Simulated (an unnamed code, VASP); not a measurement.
## Two plane-wave programs on BeRuF6

The input INCAR:

```
SYSTEM = BeRuF6
PREC = Accurate
ENCUT = 520
EDIFF = 1E-7
ISMEAR = 0
SIGMA = 0.1
LREAL = .FALSE.
LASPH = .TRUE.
NELM = 150
ALGO = Normal
ISIF = 2
LWAVE = .FALSE.
LCHARG = .FALSE.
ISPIN = 2
MAGMOM = 0 1 0 0 0 0 0 0
LORBIT = 11
LMAXMIX = 4
GGA = PE
NBANDS = 43
```

KPOINTS

```
Automatic mesh
0
G
  4 4 4
  0 0 0
```

File POSCAR:

```
BeRuF6
1.0
    0.0000000000      3.5190000000      3.5190000000
    3.5190000000      0.0000000000      3.5190000000
    3.5190000000      3.5190000000      0.0000000000
Be Ru F
1 1 6
Direct
    0.5000000000      0.5000000000      0.5000000000
    0.0000000000      0.0000000000      0.0000000000
    0.7500000000      0.2500000000      0.2500000000
    0.2500000000      0.7500000000      0.7500000000
    0.2500000000      0.7500000000      0.2500000000
    0.7500000000      0.2500000000      0.7500000000
    0.2500000000      0.2500000000      0.7500000000
    0.7500000000      0.7500000000      0.2500000000
```

Input for the unnamed code:

```yaml
crystal:
  lattice:
    - [0.0, 3.519, 3.519]
    - [3.519, 0.0, 3.519]
    - [3.519, 3.519, 0.0]
  atoms:
    - { symbol: Be, position: [0.5, 0.5, 0.5] }
    - { symbol: Ru, position: [0.0, 0.0, 0.0], spin: 1.0 }
    - { symbol: F, position: [0.75, 0.25, 0.25] }
    - { symbol: F, position: [0.25, 0.75, 0.75] }
    - { symbol: F, position: [0.25, 0.75, 0.25] }
    - { symbol: F, position: [0.75, 0.25, 0.75] }
    - { symbol: F, position: [0.25, 0.25, 0.75] }
    - { symbol: F, position: [0.75, 0.75, 0.25] }
basis:
  ecutwfc: 420
kpoints:
  mp_grid: { grid: [4, 4, 4] }
hamiltonian:
  xc: pbe
scf:
  occupations: { method: gaussian, width: 0.1 }
  lower_state_search: "off"
output:
  forces: true
  stress: true
  eigenvalues: true
  populations: true
magnetization:
  spin_polarized: true
```

Alike in both runs: task single point; functional PBE; k mesh 4 × 4 × 4; occupations gaussian, width 0.1 eV; collinear spin.

```csv
,VASP,unnamed code
version,VASP 6.6.1,unnamed code
potentials or method,"VASP PAW PBE potentials, release 64 (Be, Ru_pv, F)","scalar-relativistic, plane waves, PAW"
plane-wave cutoff (eV),520,420
valence electrons in the cell,58,60
```

|  | VASP | unnamed code | unnamed code less VASP |
| --- | --- | --- | --- |
| gap on the k mesh at the Fermi level (eV) | none | none | - |
| net moment per atom (μB) | 0.25 | 0.25 | 0.000 |
| size of the moment on the site where the two differ most (μB) | 1.44 | 0.96 | -0.476 |

Site moments also hang on the region over which each program counts them. A gap of «none» marks a metal or a gap that the smearing closes. VASP's potentials hold 58 valence electrons a cell and the unnamed code's 60, so a difference there can come from the potentials and not from the codes.

The k mesh is coarse, so the values compare programs but aren't converged.

How long it took:

- unnamed code: 4.6 s of wall time on 1 thread of an Arm Neoverse V2, started by `dft run input.yaml --threads 1 --pin off --max-ram 2048MiB --backend cpu --events-out ev --progress --plain --runs-dir out`.

Each run was timed once on a host shared with other jobs, which can slow it. A time includes anything else that the run computed. The unnamed code was a development build. These times show the scale of the cost.
